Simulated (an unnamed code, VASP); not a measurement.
**One calculation of GaSb, two programs**

Contents of INCAR:

```
SYSTEM = GaSb
  ALGO = Normal
  EDIFF = 1E-6
  ENCUT = 520
  GGA = PS
  ISIF = 2
  ISMEAR = 0
  LASPH = .True.
  LCHARG = .True.
  LELF = .True.
  LREAL = .False.
  LVHAR = .True.
  LWAVE = .False.
  NBANDS = 16
  NELM = 80
  PREC = Accurate
  SIGMA = 0.15
```

KPOINTS

```
k-points
0
Gamma
  18 18 18
  0 0 0
```

The input POSCAR:

```
GaSb
1.0
    0.0000000000      2.9028333923      3.1320044496
    2.9028333923      0.0000000000      3.1320044496
    2.9028333923      2.9028333923      0.0000000000
Ga Sb
1 1
Direct
    0.0000000000      0.0000000000      0.0000000000
    0.7500000000      0.7500000000      0.7500000000
```

Input for the unnamed code:

```yaml
crystal:
  lattice:
    - [0.0, 2.9028333923, 3.1320044496]
    - [2.9028333923, 0.0, 3.1320044496]
    - [2.9028333923, 2.9028333923, 0.0]
  atoms:
    - { symbol: Ga, position: [0.0, 0.0, 0.0] }
    - { symbol: Sb, position: [0.75, 0.75, 0.75] }
basis:
  ecutwfc: 420
kpoints:
  mp_grid: { grid: [18, 18, 18] }
hamiltonian:
  xc: pbesol
scf:
  occupations: { method: gaussian, width: 0.15 }
output:
  forces: true
  stress: true
  eigenvalues: true
```

Change from the starting cell: strain -0.050 along x and y, +0.025 along z, atoms carried along.

Alike in both runs: task single point; functional PBEsol; k mesh 18 × 18 × 18; occupations gaussian, width 0.15 eV; no spin polarisation.

|  | VASP | unnamed code |
| --- | --- | --- |
| version | VASP 6.6.1 | unnamed code |
| potentials or method | VASP PAW PBE potentials, release 64 (Ga_d, Sb) | scalar-relativistic, plane waves, PAW |
| plane-wave cutoff (eV) | 520 | 420 |
| valence electrons in the cell | 18 | 28 |

VASP gave:

| Property | Result |
| --- | --- |
| gap on the k mesh at the Fermi level (eV) | 0.25 |
| least direct gap on the mesh (eV) | 0.36 |
| pressure (GPa) | 4.9 |
| traceless stress, the component that is largest in VASP (GPa) | -2.65 |

Q: Estimate the unnamed code's values.

A: gap on the k mesh at the Fermi level (eV): 0.25; least direct gap on the mesh (eV): 0.35; pressure (GPa): 4.8; traceless stress, the component that is largest in VASP (GPa): -2.65.

VASP's potentials were made for PBE, not for PBEsol. VASP's potentials hold 18 valence electrons a cell and the unnamed code's 28, so a difference there can come from the potentials and not from the codes.

Neither program's run includes spin-orbit coupling.

Time and hardware:

|  | unnamed code | VASP |
| --- | --- | --- |
| wall time | 9.3 s | not given |
| run on | 2 threads | 1 core |
| processor | Intel Xeon 6975P-C (Granite Rapids) | Intel Xeon 8259CL |
| launch command | `dft run input.yaml --threads 2 --pin off --max-ram 5120MiB --backend cpu --events-out ev --progress --plain --runs-dir out` | `mpirun -np 1 vasp_std > vasp.out` |

Each time is that of a single run on a shared host, so it is rough. A run may also have computed things that aren't shown. The unnamed code was a development build. These times show the scale of the cost.
